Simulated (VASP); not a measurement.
A run of VASP 6.6.1:

The input INCAR:

```
PREC     = Accurate       # precision mode
ENCUT    = 520            # plane-wave cutoff, eV
EDIFF    = 1E-7           # SCF threshold, eV
ISMEAR   = 0              # smearing method
SIGMA    = 0.05           # smearing width, eV
LREAL    = False          # projectors in reciprocal space
LASPH    = True           # aspherical terms in the spheres
NELM     = 150            # most SCF steps
ALGO     = Normal         # electronic algorithm
ISIF     = 2              # what is computed and relaxed
LWAVE    = False          # write WAVECAR
LCHARG   = True           # write CHGCAR
ISPIN    = 2              # spin polarisation
MAGMOM   = 1.11 0 0 0     # initial moments
LORBIT   = 11             # projections on sites
LMAXMIX  = 4              # l up to which the mixer works
GGA      = PS             # functional
LELF     = True           # ELF
LVHAR    = True         
NBANDS   = 26             # bands
```

File KPOINTS:

```
regular mesh
0
Gamma
  8 8 8
```

The input POSCAR:

```
ReF3
1.0
    4.0738861227      0.0000000000      0.0000000000
    0.0000000000      4.0738861227      0.0000000000
    0.0000000000      0.0000000000      4.0738861227
Re F
1 3
Direct
    0.0000000000      0.0000000000      0.0000000000
    0.5000000000      0.0000000000      0.0000000000
    0.0000000000      0.0000000000      0.5000000000
    0.0000000000      0.5000000000      0.0000000000
```

Potentials or basis: VASP PAW PBE potentials, release 64 (Re, F).

Launch:

```bash
$ cat potpaw_PBE.64/Re/POTCAR potpaw_PBE.64/F/POTCAR > POTCAR
$ mpirun -np 1 vasp_std > vasp.out
```

Hardware: 1 thread of Intel(R) Xeon(R) 6975P-C (Granite Rapids), with other jobs on the host.

Question: How long does it take, and how much memory?

Answer: It took 59 s on 1 thread of Intel(R) Xeon(R) 6975P-C (Granite Rapids), on a shared host, peak memory 0.24 GiB. Counts: scf iterations 15, k points 35.
